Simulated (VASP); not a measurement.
# Zn36H6C3O37 in VASP: single point with PBE+D3(BJ)

Aim: the single point of Zn36H6C3O37 with PBE+D3(BJ).

Everything below comes from runs of VASP 6.6.1. Logs are shortened: lines on timing, memory, paths and dates and some standing lists are left out, and cuts for length are marked.

### Step 1. The cell of the first run

The cell holds a slab with vacuum, 82 atoms: a = 9.750 Å, b = 10.414 Å, c = 22.067 Å, α = 90.00°, β = 90.00°, γ = 90.00°.

### Step 2. Single point, PBE+D3(BJ)

INCAR reads:

```
ALGO = Normal
EDIFF = 1E-6
ENCUT = 520
GGA = PE
GGA_COMPAT = False
ISIF = 2
ISMEAR = 0
IVDW = 12
LASPH = True
LCHARG = False
LREAL = Auto
LWAVE = False
NBANDS = 383
NCORE = 4
NELM = 120
NELMDL = -8
PREC = Accurate
SIGMA = 0.03
```

KPOINTS reads:

```
k-points
0
Gamma
  1 1 1
```

POSCAR reads:

```
Zn36H6C3O37
1.0
    9.7500000000      0.0000000000      0.0000000000
    0.0000000000     10.4140000000      0.0000000000
    0.0000000000      0.0000000000     22.0673593120
Zn O C H
36 37 3 6
Direct
    0.1666666700      0.0000000000      0.1132895000
    0.0000000000      0.2500000000      0.1558045100
   -0.0004002500      0.0015022500      0.2428837600
    0.1661393100      0.2526898500      0.2816549400
    0.1673329200      0.0002532900      0.3739769100
    0.0003800300      0.2721678300      0.3977503400
    0.1666666700      0.5000000000      0.1132895000
    0.0000000000      0.7500000000      0.1558045100
   -0.0008829300      0.5037098200      0.2426671700
    0.1695259600      0.7536469500      0.2842192000
    0.1676338900      0.5045828900      0.3716790500
    0.0010959600      0.7713605800      0.3971377000
    0.5000000000      0.0000000000      0.1132895000
    0.3333333300      0.2500000000      0.1558045100
    0.3334014700      0.0020177800      0.2428118400
    0.5004063100      0.2534612900      0.2820536000
    0.4992382600     -0.0001316400      0.3740325000
    0.3332567600      0.2681875600      0.3966549800
    0.5000000000      0.5000000000      0.1132895000
    0.3333333300      0.7500000000      0.1558045100
    0.3343112200      0.5025490400      0.2426647600
    0.4980137500      0.7536799000      0.2833952300
    0.4987042600      0.5057904400      0.3751201600
    0.3348283800      0.7673073200      0.4125311300
    0.8333333300      0.0000000000      0.1132895000
    0.6666666700      0.2500000000      0.1558045100
    0.6669835000      0.0019721800      0.2428751000
    0.8332315000      0.2539884000      0.2822979000
    0.8330520800      0.0028438000      0.3748340600
    0.6656609800      0.2721819500      0.3980679500
    0.8333333300      0.5000000000      0.1132895000
    0.6666666700      0.7500000000      0.1558045100
    0.6664166600      0.5029219700      0.2432252900
    0.8330270800      0.7532281000      0.2823099900
    0.8328220000      0.5030110800      0.3756462100
    0.6644567300      0.7705144400      0.3982518000
    0.1666666700      0.1885000000      0.1132895000
    0.0000000000      0.4385000000      0.1558045100
   -0.0008226100      0.1914613600      0.2426451900
    0.1664066800      0.4429488100      0.2841390000
    0.1652391600      0.1916810100      0.3694010200
    0.0024232000      0.4479255600      0.4142945200
    0.1666666700      0.6885000000      0.1132895000
    0.0000000000      0.9385000000      0.1558045100
    0.0014287300      0.6929142600      0.2434344700
    0.1665023500      0.9436298100      0.2844521600
    0.1703630800      0.6943218300      0.3715805500
   -0.0000737400      0.9468094900      0.4136377900
    0.5000000000      0.1885000000      0.1132895000
    0.3333333300      0.4385000000      0.1558045100
    0.3335051600      0.1919157400      0.2427237600
    0.4999745100      0.4433372100      0.2856310100
    0.5009464400      0.1913457500      0.3696841200
    0.3312791800      0.4435516300      0.4133093000
    0.5000000000      0.6885000000      0.1132895000
    0.3333333300      0.9385000000      0.1558045100
    0.3330933400      0.6914495600      0.2424168400
    0.5002162200      0.9438132900      0.2843359600
    0.4974944700      0.6946119600      0.3696400400
    0.3330106700      0.9485110800      0.4131036900
    0.8333333300      0.1885000000      0.1132895000
    0.6666666700      0.4385000000      0.1558045100
    0.6670972700      0.1918724600      0.2427174200
    0.8334293100      0.4440176400      0.2857904500
    0.8331433100      0.1936774800      0.3704386500
    0.6652788700      0.4473797300      0.4150145200
    0.8333333300      0.6885000000      0.1132895000
    0.6666666700      0.9385000000      0.1558045100
    0.6659508600      0.6921905400      0.2429237000
    0.8332554500      0.9433659000      0.2851958600
    0.8330661800      0.6926146400      0.3705572200
    0.6666749600      0.9465952900      0.4135607300
    0.3805144400      0.6731304800      0.4919740500
    0.3154197500      0.5884770300      0.5191393000
    0.1627780800      0.5921315200      0.5247078200
    0.3926168700      0.4837895800      0.5508317500
    0.1300685800      0.5589095000      0.5696640900
    0.1155250300      0.5263423200      0.4911816100
    0.1243796400      0.6895805800      0.5164626800
    0.4936474800      0.4710559600      0.5300198200
    0.4056291700      0.5115688900      0.5987014600
    0.3344045200      0.3937454300      0.5500750900
```

Potentials or basis: VASP PAW PBE potentials, release 64 (Zn, O, C, H).

The run is started by

```bash
$ cat potpaw_PBE.64/Zn/POTCAR potpaw_PBE.64/O/POTCAR potpaw_PBE.64/C/POTCAR potpaw_PBE.64/H/POTCAR > POTCAR
$ mpirun -np 4 vasp_gam > vasp.out
```

OUTCAR:

```text
EDIFF = 1E-6
   ENCUT = 520
   GGA = PE
   ISIF = 2
   ISMEAR = 0
   IVDW = 12
   LASPH = True
   LREAL = Auto
   NELM = 120
   NELMDL = -8
   PREC = Accurate
 IVDW          = 12

 ion  position               nearest neighbor table
   1  0.167  0.000  0.113-  37 1.96  56 1.98  44 1.98
   2  0.000  0.250  0.156-  38 1.96  37 1.98  61 1.98  39 2.01
   3  1.000  0.002  0.243-  46 1.96  70 1.97  39 1.98  44 2.03
   4  0.166  0.253  0.282-  39 1.95  51 1.95  40 1.98  41 2.04  18 3.02   6 3.04
   5  0.167  0.000  0.374-  60 1.91  48 1.93  41 2.00  46 2.06  12 2.93  24 3.05
   6  0.000  0.272  0.398-  42 1.87  41 1.92  65 1.92  35 2.95  11 2.97  28 3.03   4 3.04
   7  0.167  0.500  0.113-  43 1.96  50 1.98  38 1.98
   8  0.000  0.750  0.156-  44 1.96  43 1.98  67 1.98  45 2.02
   9  0.999  0.504  0.243-  45 1.97  40 1.97  64 1.98  38 2.03
  10  0.170  0.754  0.284-  57 1.95  45 1.97  46 1.98  47 2.02  12 2.99
  11  0.168  0.505  0.372-  54 1.95  42 1.96  47 1.98  40 2.04   6 2.97  18 3.00
  12  0.001  0.771  0.397-  48 1.86  47 1.92  71 1.92   5 2.93  29 2.96  10 2.99  34 3.02
  13  0.500  0.000  0.113-  49 1.96  56 1.98  68 1.98
  14  0.333  0.250  0.156-  50 1.96  37 1.98  49 1.98  51 2.01
  15  0.333  0.002  0.243-  58 1.96  46 1.97  51 1.98  56 2.03
  16  0.500  0.253  0.282-  63 1.95  51 1.95  52 1.98  53 2.04  18 3.01  30 3.03
  17  0.499  1.000  0.374-  60 1.91  72 1.93  53 2.00  58 2.06  36 2.93  24 3.03
  18  0.333  0.268  0.397-  54 1.86  53 1.92  41 1.92  23 2.99  11 3.00  16 3.01   4 3.02
  19  0.500  0.500  0.113-  55 1.96  50 1.98  62 1.98
  20  0.333  0.750  0.156-  56 1.96  43 1.98  55 1.98  57 2.01
  21  0.334  0.503  0.243-  57 1.97  52 1.97  40 1.98  50 2.03
  22  0.498  0.754  0.283-  57 1.96  69 1.97  58 1.98  59 2.00  36 3.01
  23  0.499  0.506  0.375-  66 1.94  54 1.95  59 1.97  52 2.08  30 2.97  18 2.99
  24  0.335  0.767  0.413-  60 1.89  47 1.99  59 2.00  73 2.06  17 3.03   5 3.05
  25  0.833  0.000  0.113-  61 1.96  68 1.98  44 1.98
  26  0.667  0.250  0.156-  62 1.96  61 1.98  49 1.98  63 2.01
  27  0.667  0.002  0.243-  58 1.96  70 1.97  63 1.98  68 2.03
  28  0.833  0.254  0.282-  63 1.95  39 1.95  64 1.98  65 2.04   6 3.03  30 3.04
  29  0.833  0.003  0.375-  72 1.92  48 1.93  65 1.99  70 2.07  12 2.96  36 2.97
  30  0.666  0.272  0.398-  66 1.86  53 1.92  65 1.93  35 2.95  23 2.97  16 3.03  28 3.04
  31  0.833  0.500  0.113-  67 1.96  62 1.98  38 1.98
  32  0.667  0.750  0.156-  68 1.96  67 1.98  55 1.98  69 2.01
  33  0.666  0.503  0.243-  69 1.97  52 1.97  64 1.98  62 2.04
  34  0.833  0.753  0.282-  69 1.95  45 1.96  70 1.98  71 2.05  12 3.02  36 3.05
  35  0.833  0.503  0.376-  66 1.94  42 1.95  71 1.98  64 2.08  30 2.95   6 2.95
  36  0.664  0.771  0.398-  72 1.86  59 1.92  71 1.93  17 2.93  29 2.97  22 3.01  34 3.05
  37  0.167  0.188  0.113-   1 1.96  14 1.98   2 1.98
  38  0.000  0.438  0.156-   2 1.96   7 1.98  31 1.98   9 2.03
  39  0.999  0.191  0.243-   4 1.95  28 1.95   3 1.98   2 2.01
[... 18 lines left out ...]
  58  0.500  0.944  0.284-  27 1.96  15 1.96  22 1.98  17 2.06
  59  0.497  0.695  0.370-  36 1.92  23 1.97  24 2.00  22 2.00
  60  0.333  0.949  0.413-  24 1.89   5 1.91  17 1.91
  61  0.833  0.188  0.113-  25 1.96  26 1.98   2 1.98
  62  0.667  0.438  0.156-  26 1.96  31 1.98  19 1.98  33 2.04
  63  0.667  0.192  0.243-  28 1.95  16 1.95  27 1.98  26 2.01
  64  0.833  0.444  0.286-   9 1.98  33 1.98  28 1.98  35 2.08
  65  0.833  0.194  0.370-   6 1.92  30 1.93  29 1.99  28 2.04
  66  0.665  0.447  0.415-  30 1.86  35 1.94  23 1.94
  67  0.833  0.688  0.113-  31 1.96  32 1.98   8 1.98
  68  0.667  0.938  0.156-  32 1.96  25 1.98  13 1.98  27 2.03
  69  0.666  0.692  0.243-  34 1.95  33 1.97  22 1.97  32 2.01
  70  0.833  0.943  0.285-   3 1.97  27 1.97  34 1.98  29 2.07
  71  0.833  0.693  0.371-  12 1.92  36 1.93  35 1.98  34 2.05
  72  0.667  0.947  0.414-  36 1.86  29 1.92  17 1.93
  73  0.381  0.673  0.492-  74 1.24  24 2.06
  74  0.315  0.588  0.519-  73 1.24  75 1.49  76 1.50
  75  0.163  0.592  0.525-  79 1.10  77 1.10  78 1.11  74 1.49
  76  0.393  0.484  0.551-  80 1.09  82 1.10  81 1.10  74 1.50
  77  0.130  0.559  0.570-  75 1.10
  78  0.116  0.526  0.491-  75 1.11
  79  0.124  0.690  0.516-  75 1.10
  80  0.494  0.471  0.530-  76 1.09
  81  0.406  0.512  0.599-  76 1.10
  82  0.334  0.394  0.550-  76 1.10

[... 256 lines left out ...]
   number of dos      NEDOS =    301   number of ions     NIONS =     82
   total plane-waves  NPLWV = ******
   dimension x,y,z NGX =    80 NGY =   80 NGZ =  168
   dimension x,y,z NGXF=   160 NGYF=  160 NGZF=  336
   ions per type =              36  37   3   6
   NGX,Y,Z   is equivalent  to a cutoff of  13.64, 12.77, 12.66 a.u.
   NGXF,Y,Z  is equivalent  to a cutoff of  27.28, 25.54, 25.31 a.u.
 SYSTEM =  unknown system
   PREC   = accura    normal or accurate (medium, high low for compatibility)
   ISTART =      0    job   : 0-new  1-cont  2-samecut
   ICHARG =      2    charge: 1-file 2-atom 10-const
   ISPIN  =      1    spin polarized calculation?
   LNONCOLLINEAR =      F non collinear calculations
   LSORBIT =      F    spin-orbit coupling
   LASPH  =      T    aspherical Exc in radial PAW
   ENCUT  =  520.0 eV  38.22 Ry    6.18 a.u.  18.13 19.36 41.03*2*pi/ulx,y,z
   NELM   =    120;   NELMIN=  2; NELMDL= -8     # of ELM steps
   EDIFF  = 0.1E-05   stopping-criterion for ELM
   LREAL  =      T    real-space projection
   EDIFFG = 0.1E-04   stopping-criterion for IOM
   NSW    =      0    number of steps for IOM
   IBRION =     -1    ionic relax: 0-MD 1-quasi-New 2-CG
   NFREE  =      0    steps in history (QN), initial steepest desc. (CG)
   ISIF   =      2    stress and relaxation
   ISYM   =      2    0-nonsym 1-usesym 2-fastsym
   POTIM  = 0.5000    time-step for ionic-motion
   TEBEG  =    0.0;   TEEND  =   0.0 temperature during run
   PSTRESS=    0.0 pullay stress
   NELECT =     672.0000    total number of electrons
   NUPDOWN=      -1.0000    fix difference up-down
   EMIN   =  10.00;   EMAX   =-10.00  energy-range for DOS
   EFERMI =   0.00;   METHOD = LEGACY
   ISMEAR =     0;   SIGMA  =   0.03  broadening in eV -4-tet -1-fermi 0-gaus
   EFERMI_NEDOS =   21; number of points for ismear=-14 and -15
   IALGO  =     38    algorithm
   IMIX   =      4    mixing-type and parameters
     AMIX     =   0.40;   BMIX     =  1.00
     AMIX_MAG =   1.60;   BMIX_MAG =  1.00
  volume/ion in A,a.u.               =      27.32       184.40
  Fermi-wavevector in a.u.,A,eV,Ry     =   1.095823  2.070805 16.338257  1.200828
  Thomas-Fermi vector in A             =   2.232154
   LORBIT       =      0    0 simple, 1 ext, 2 COOP (PROOUT), +10 PAW based schemes
   GGA     = PE    functional components
   LHFCALC =     F    Hartree Fock is set to
   AEXX    =    0.0000 exact exchange contribution
   IVDW    =    12    specifies the selected vdW correction
   LEPSILON=     F    determine dielectric tensor
   LRPA    =     F    only Hartree local field effects (RPA)
 non-spin polarized calculation
 Gauss-broadening in eV      SIGMA  =   0.03
  energy-cutoff  :      520.00
  volume of cell :     2240.64
 maximum number of plane-waves:     30177
 NGX is ok and might be reduce to    80
   NGX = 37   NGY = 39   NGZ = 83

 number of electron     672.0000026 magnetization

 Free energy of the ion-electron system (eV)
  ---------------------------------------------------
  ext. energy  EPLUGINS =         0.00000000
  ---------------------------------------------------
  free energy    TOTEN  =      -363.91450307 eV

  energy without entropy =     -363.91450307  energy(sigma->0) =     -363.91450307

 E-fermi :  -2.1697     XC(G=0):  -5.1058

 val. band max:       -2.3309090343   @ k =   0.0000   0.0000   0.0000
 cond. band min:      -1.6296311034   @ k =   0.0000   0.0000   0.0000
 fundamental gap:      0.7012779309
 Fermi energy:        -2.1696557630

 k-point     1 :       0.0000    0.0000    0.0000
  band No.  band energies     occupation
      1     -24.2861      2.00000
      2     -20.6603      2.00000
      3     -20.4910      2.00000
      4     -20.4343      2.00000
      5     -20.3849      2.00000
      6     -20.3809      2.00000
[... 340 lines left out ...]
    347       1.3373      0.00000
    348       1.4058      0.00000
 [bands above 348 left out]

------------------------ aborting loop because EDIFF is reached ----------------------------------------

 Edisp (eV)  -12.88231

 E8    (eV) :    -4.9663

  FORCE on cell =-STRESS in cart. coord.  units (eV):
  Direction    XX          YY          ZZ          XY          YZ          ZX
  --------------------------------------------------------------------------------------
  -------------------------------------------------------------------------------------
  Total      16.76165     8.52161    -4.13451     0.22582    -3.50205    -0.11137
  in kB      11.98546     6.09340    -2.95640     0.16147    -2.50415    -0.07963
  external pressure =        5.04 kB  Pullay stress =        0.00 kB

 VOLUME and BASIS-vectors are now :
 -----------------------------------------------------------------------------
  energy-cutoff  :      520.00
  volume of cell :     2240.64
      direct lattice vectors                 reciprocal lattice vectors
     9.750000000  0.000000000  0.000000000     0.102564103  0.000000000  0.000000000
     0.000000000 10.414000000  0.000000000     0.000000000  0.096024582  0.000000000
     0.000000000  0.000000000 22.067359312     0.000000000  0.000000000  0.045315798

 POSITION                                       TOTAL-FORCE (eV/Angst)
 -----------------------------------------------------------------------------------
      1.62500      0.00000      2.50000         0.004362      1.115720      1.098368
      0.00000      2.60350      3.43819        -0.009191     -0.810850     -0.671762
      9.74610      0.01564      5.35980        -0.001967     -0.002821     -0.025185
      1.61986      2.63151      6.21538        -0.000730      0.003482      0.016520
      1.63150      0.00264      8.25268        -0.006432      0.008253     -0.029884
      0.00371      2.83436      8.77730         0.000477     -0.040623      0.033703
[... 74 lines left out ...]
      3.95488      5.32748     13.21176         0.003603      0.002753      0.017317
      3.26044      4.10046     12.13870        -0.008428     -0.015803     -0.001494
 -----------------------------------------------------------------------------------
    total drift:                               -0.006284      0.031721      0.032100

  FREE ENERGIE OF THE ION-ELECTRON SYSTEM (eV)
  ---------------------------------------------------
  free  energy   TOTEN  =      -376.7968161837 eV

  energy  without entropy=     -376.7968161837  energy(sigma->0) =     -376.79681618
```

It took 25 min on 4 MPI ranks of AMD EPYC 7R43 (Zen 3), shared host; peak memory 0.61 GiB.

Results:

```yaml
Free_energy: -376.7968 eV
Largest_force: 1.585 eV/Å
Band_gap_on_the_k_mesh: 0.70 eV
Dispersion_energy_per_atom: -0.157 eV
```

Forces on the atoms (eV/Å):
```
Zn   0.004  1.116  1.098
Zn  -0.009 -0.811 -0.672
Zn  -0.002 -0.003 -0.025
Zn  -0.001  0.003  0.017
Zn  -0.006  0.008 -0.030
Zn   0.000 -0.041  0.034
Zn   0.006  1.151  1.090
Zn   0.030 -0.807 -0.580
Zn  -0.004 -0.009 -0.024
Zn  -0.003 -0.003  0.013
Zn  -0.002 -0.001 -0.021
Zn   0.002 -0.045  0.028
Zn  -0.002  1.117  1.097
Zn   0.005 -0.806 -0.674
Zn   0.000 -0.001 -0.026
Zn   0.001  0.000  0.017
Zn   0.005  0.007 -0.031
Zn   0.001 -0.048  0.030
Zn   0.005  1.147  1.086
Zn  -0.005 -0.794 -0.637
Zn  -0.001 -0.006 -0.023
Zn   0.003 -0.001  0.009
Zn  -0.003 -0.001 -0.024
Zn   0.006 -0.047  0.042
Zn  -0.002  1.125  1.090
Zn   0.005 -0.804 -0.669
Zn   0.001 -0.001 -0.026
Zn   0.001  0.000  0.019
Zn   0.000  0.008 -0.029
Zn   0.003 -0.045  0.030
Zn  -0.010  1.132  1.087
Zn  -0.023 -0.804 -0.606
Zn   0.000 -0.008 -0.026
Zn   0.001  0.000  0.020
Zn   0.002  0.000 -0.024
Zn   0.003 -0.045  0.033
O   -0.002 -0.506  0.075
O   -0.015  0.199 -0.576
O   -0.003 -0.002 -0.013
O    0.004  0.003  0.019
O   -0.002 -0.040 -0.014
O    0.009  0.072  0.085
O   -0.019 -0.537  0.052
O   -0.012  0.188 -0.630
O    0.006  0.009 -0.011
O    0.001  0.010  0.031
O    0.022 -0.018 -0.006
O    0.001  0.074  0.087
O    0.000 -0.510  0.071
O    0.009  0.176 -0.615
O   -0.002 -0.002 -0.015
O    0.000  0.012  0.032
O    0.004 -0.038 -0.015
O   -0.002  0.068  0.085
O    0.008 -0.536  0.050
O   -0.002  0.200 -0.646
O   -0.004  0.003 -0.017
O    0.000  0.009  0.039
O   -0.027 -0.017 -0.010
O   -0.003  0.057  0.071
O    0.000 -0.511  0.064
O    0.004  0.204 -0.543
O    0.004 -0.002 -0.017
O    0.001  0.010  0.032
O   -0.004 -0.034 -0.012
O   -0.003  0.068  0.089
O    0.014 -0.529  0.080
O    0.014  0.196 -0.631
O   -0.004  0.006 -0.013
O   -0.001  0.011  0.036
O   -0.006 -0.026 -0.011
O    0.002  0.071  0.086
O    0.198  0.280 -0.196
C   -0.185 -0.274  0.192
C   -0.009 -0.005  0.005
C    0.008 -0.008  0.002
H   -0.006 -0.007  0.020
H   -0.009 -0.014 -0.015
H   -0.009  0.022 -0.004
H    0.015 -0.003 -0.007
H    0.004  0.003  0.017
H   -0.008 -0.016 -0.001
```

Levels at points of the mesh, in eV from the valence-band top:
| k point | band 332 | band 333 | band 334 | band 335 | band 336 | band 337 | band 338 | band 339 | band 340 | band 341 |
| --- | --- | --- | --- | --- | --- | --- | --- | --- | --- | --- |
| (0.00, 0.00, 0.00) | -0.46 | -0.36 | -0.23 | -0.16 | 0.00 | 0.70 | 1.80 | 2.25 | 2.53 | 2.68 |

Caveat: the k points lie up to 0.64 Å⁻¹ apart.
